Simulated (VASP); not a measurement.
# LaZn (P4/mmm) in VASP: electric field gradients with LDA

Aim: the electric field gradients of LaZn with LDA.

Program: VASP 6.6.1. These are calculated values, not measurements. Logs are shortened: lines on timing, memory, paths and dates and some standing lists are left out, and cuts for length are marked.

## 1. The cell of the first run

The structure is tetragonal, space group P4/mmm (No. 123). Conventional cell: a = 3.750 Å, b = 3.750 Å, c = 3.675 Å, α = 90.00°, β = 90.00°, γ = 90.00°. La (site symmetry 4/mmm) has 8 Zn at 3.23 Å and 6 La at 3.67 to 3.75 Å within 4.2 Å. Zn (site symmetry 4/mmm) has 8 La at 3.23 Å and 6 Zn at 3.67 to 3.75 Å within 4.2 Å.

## 2. Electric field gradients, LDA (zz strain of -2 %)

Contents of INCAR:

```
SYSTEM = LaZn
ALGO     = Normal         ! electronic algorithm
EDIFF    = 1E-8           ! SCF threshold, eV
ENCUT    = 400            ! plane-wave cutoff, eV
GGA_COMPAT= .False.      
ISIF     = 2              ! what is computed and relaxed
ISMEAR   = -1             ! smearing method
LASPH    = .True.         ! aspherical terms in the spheres
LCHARG   = .False.        ! write CHGCAR
LEFG     = .True.       
LMAXMIX  = 6              ! l up to which the mixer works
LREAL    = .False.        ! projectors in reciprocal space
LWAVE    = .False.        ! write WAVECAR
NBANDS   = 18             ! bands
NELM     = 200            ! most SCF steps
PREC     = Accurate       ! precision mode
SIGMA    = 0.05           ! smearing width, eV
```

Contents of KPOINTS:

```
k-points
0
Gamma
  9 9 9
  0 0 0
```

Contents of POSCAR:

```
LaZn
1.0
    3.7500000000      0.0000000000      0.0000000000
    0.0000000000      3.7500000000      0.0000000000
    0.0000000000      0.0000000000      3.6750000000
La Zn
1 1
Direct
    0.5000000000      0.5000000000      0.5000000000
    0.0000000000      0.0000000000      0.0000000000
```

Potentials or basis: VASP PAW LDA potentials, release 64 (La, Zn).

Run with:

```sh
$ cat potpaw_LDA.64/La/POTCAR potpaw_LDA.64/Zn/POTCAR > POTCAR
$ mpirun -np 1 vasp_std > vasp.out
```

OUTCAR:

```text
SYSTEM = LaZn
   EDIFF = 1E-8
   ENCUT = 400
   ISIF = 2
   ISMEAR = -1
   LASPH = .True.
   LREAL = .False.
   NELM = 200
   PREC = Accurate

 ion  position               nearest neighbor table
   1  0.500  0.500  0.500-   2 3.23   2 3.23   2 3.23   2 3.23   2 3.23   2 3.23   2 3.23   2 3.23

   2  0.000  0.000  0.000-   1 3.23   1 3.23   1 3.23   1 3.23   1 3.23   1 3.23   1 3.23   1 3.23

  LATTYP: Found a simple tetragonal cell.
 ALAT       =     3.7500000000
 C/A-ratio  =     0.9800000000

  Lattice vectors:

 A1 = (   3.7500000000,   0.0000000000,   0.0000000000)
 A2 = (   0.0000000000,   3.7500000000,   0.0000000000)
 A3 = (   0.0000000000,   0.0000000000,   3.6750000000)

Analysis of symmetry for initial positions (statically):
=====================================================================
 Subroutine PRICEL returns:
 Original cell was already a primitive cell.

 Routine SETGRP: Setting up the symmetry group for a
 simple tetragonal supercell.

 Subroutine GETGRP returns: Found 16 space group operations
 (whereof 16 operations were pure point group operations)
 out of a pool of 16 trial point group operations.

The static configuration has the point symmetry D_4h.

Analysis of symmetry for dynamics (positions and initial velocities):
=====================================================================
 Subroutine PRICEL returns:
 Original cell was already a primitive cell.

 Routine SETGRP: Setting up the symmetry group for a
 simple tetragonal supercell.

 Subroutine GETGRP returns: Found 16 space group operations
 (whereof 16 operations were pure point group operations)
 out of a pool of 16 trial point group operations.

The dynamic configuration has the point symmetry D_4h.

 Subroutine INISYM returns: Found 16 space group operations
 (whereof 16 operations are pure point group operations),
 and found     1 'primitive' translations

----------------------------------------------------------------------------------------

                                     Primitive cell

  volume of cell :      51.6797

  direct lattice vectors                    reciprocal lattice vectors
     3.750000000  0.000000000  0.000000000     0.266666667  0.000000000  0.000000000
[... 124 lines left out ...]

 Free energy of the ion-electron system (eV)
  ---------------------------------------------------
  ext. energy  EPLUGINS =         0.00000000
  ---------------------------------------------------
  free energy    TOTEN  =        -7.95653692 eV

  energy without entropy =       -7.93317001  energy(sigma->0) =       -7.94485347

 E-fermi :   6.2078     XC(G=0): -10.4644

 val. band max:        6.1938484458   @ k =   0.4444   0.3333   0.1111
 cond. band min:       6.2121957438   @ k =   0.4444   0.1111   0.4444
 fundamental gap:      0.0183472980
 Fermi energy:         6.2078057469

 k-point     1 :       0.0000    0.0000    0.0000
  band No.  band energies     occupation
      1     -26.4441      2.00000
      2      -9.8409      2.00000
      3      -9.8409      2.00000
      4      -9.7718      2.00000
      5      -0.9589      2.00000
      6      -0.9574      2.00000
[... 481 lines left out ...]
      5      -0.8931      2.00000
      6      -0.8522      2.00000
[... 10 lines left out ...]
     17       8.0623      0.00000
     18       8.1021      0.00000

 [... further k-points ...]

------------------------ aborting loop because EDIFF is reached ----------------------------------------

  FORCE on cell =-STRESS in cart. coord.  units (eV):
  Direction    XX          YY          ZZ          XY          YZ          ZX
  --------------------------------------------------------------------------------------
  -------------------------------------------------------------------------------------
  Total       -1.1291551     -1.1291551     -0.9516062      0.0000000     -0.0000000      0.0000000
  in kB      -35.0061471    -35.0061471    -29.5017613      0.0000000     -0.0000000      0.0000000
  external PRESSURE =     -33.1713518 kB  Pullay stress =       0.0000000 kB

 VOLUME and BASIS-vectors are now :
 -----------------------------------------------------------------------------
  energy-cutoff  :      400.00
  volume of cell :       51.68
      direct lattice vectors                 reciprocal lattice vectors
     3.750000000  0.000000000  0.000000000     0.266666667  0.000000000  0.000000000
     0.000000000  3.750000000  0.000000000     0.000000000  0.266666667  0.000000000
     0.000000000  0.000000000  3.675000000     0.000000000  0.000000000  0.272108844

 POSITION                                       TOTAL-FORCE (eV/Angst)
 -----------------------------------------------------------------------------------
      1.87500      1.87500      1.83750         0.000000      0.000000      0.000000
      0.00000      0.00000      0.00000         0.000000      0.000000      0.000000
 -----------------------------------------------------------------------------------
    total drift:                                0.000000      0.000000     -0.000000

  FREE ENERGIE OF THE ION-ELECTRON SYSTEM (eV)
  ---------------------------------------------------
  free  energy   TOTEN  =        -7.9565369246 eV

  energy  without entropy=       -7.9331700100  energy(sigma->0) =       -7.94485347

 Electric field gradients (V/A^2)
---------------------------------------------------------------------
 ion       V_xx      V_yy      V_zz      V_xy      V_xz      V_yz
---------------------------------------------------------------------
   1      -6.421    -6.421    12.843     0.000    -0.000     0.000
   2      -0.247    -0.247     0.493    -0.000    -0.000    -0.000
---------------------------------------------------------------------

 Electric field gradients after diagonalization (V/A^2)
 (convention: |V_zz| > |V_xx| > |V_yy|)
----------------------------------------------------------------------
 ion       V_xx      V_yy      V_zz     asymmetry (V_yy - V_xx)/ V_zz
----------------------------------------------------------------------
   1      -6.421    -6.421    12.843       0.000
   2      -0.247    -0.247     0.493       0.000
----------------------------------------------------------------------

           NMR quadrupolar parameters

 Cq : quadrupolar parameter    Cq=e*Q*V_zz/h
 eta: asymmetry parameters     (V_yy - V_xx)/ V_zz
 Q  : nuclear electric quadrupole moment in mb (millibarn)
----------------------------------------------------------------------
 ion       Cq(MHz)       eta       Q (mb)
----------------------------------------------------------------------
   1       0.031       0.000       1.000
   2       0.001       0.000       1.000
----------------------------------------------------------------------
```

OSZICAR:

```text
N       E                     dE             d eps       ncg     rms          rms(c)
DAV:   1     0.152600411519E+03    0.15260E+03   -0.82837E+03  2812   0.161E+03
DAV:   2     0.106112656857E+02   -0.14199E+03   -0.13784E+03  3268   0.266E+02
DAV:   3    -0.699320312023E+01   -0.17604E+02   -0.16897E+02  3774   0.105E+02
DAV:   4    -0.820714178006E+01   -0.12139E+01   -0.11532E+01  5022   0.213E+01
DAV:   5    -0.825846932761E+01   -0.51328E-01   -0.51232E-01  3792   0.376E+00    0.353E+00
DAV:   6    -0.798431026921E+01    0.27416E+00   -0.24268E+00  4052   0.198E+01    0.228E+00
DAV:   7    -0.796504376155E+01    0.19267E-01   -0.22478E-01  3512   0.568E+00    0.107E+00
DAV:   8    -0.795712877280E+01    0.79150E-02   -0.17245E-02  4718   0.114E+00    0.192E-01
DAV:   9    -0.795655139590E+01    0.57738E-03   -0.11969E-03  4328   0.343E-01    0.367E-02
DAV:  10    -0.795653745505E+01    0.13941E-04   -0.16325E-04  4648   0.105E-01    0.951E-03
DAV:  11    -0.795653661392E+01    0.84113E-06   -0.21700E-05  3664   0.514E-02    0.419E-03
DAV:  12    -0.795653692570E+01   -0.31178E-06   -0.16848E-06  5056   0.117E-02    0.836E-04
DAV:  13    -0.795653692456E+01    0.11482E-08   -0.55309E-08  3664   0.173E-03
   1 F= -.79565369E+01 E0= -.79448535E+01  d E =-.233669E-01
```

It took 24 s on 1 thread of Intel Xeon 8481C, shared host; peak memory 0.18 GiB.

Results:

```yaml
Free_energy: -7.9565 eV
Pressure: -3.3 GPa
Band_gap_on_the_k_mesh: zero (an odd number of electrons rules out a gap without spin polarisation)
Largest_electric_field_gradient_by_atom: La +12.8; Zn +0.5 V/Å²
```

Electric field gradients, principal values (V/Å²):
```csv
atom,least,middle,greatest (by size)
1 La,-6.421,-6.421,12.843
2 Zn,-0.247,-0.247,0.493
```

Caveat: the cell differs from its parent crystal (zz strain of -2 %); the cell stands under tension; without QUAD_EFG the Cq values of the log hold for a quadrupole moment of 1 mb, not for the nuclei; spin-orbit coupling is left out, which moves the levels of the heavy elements.
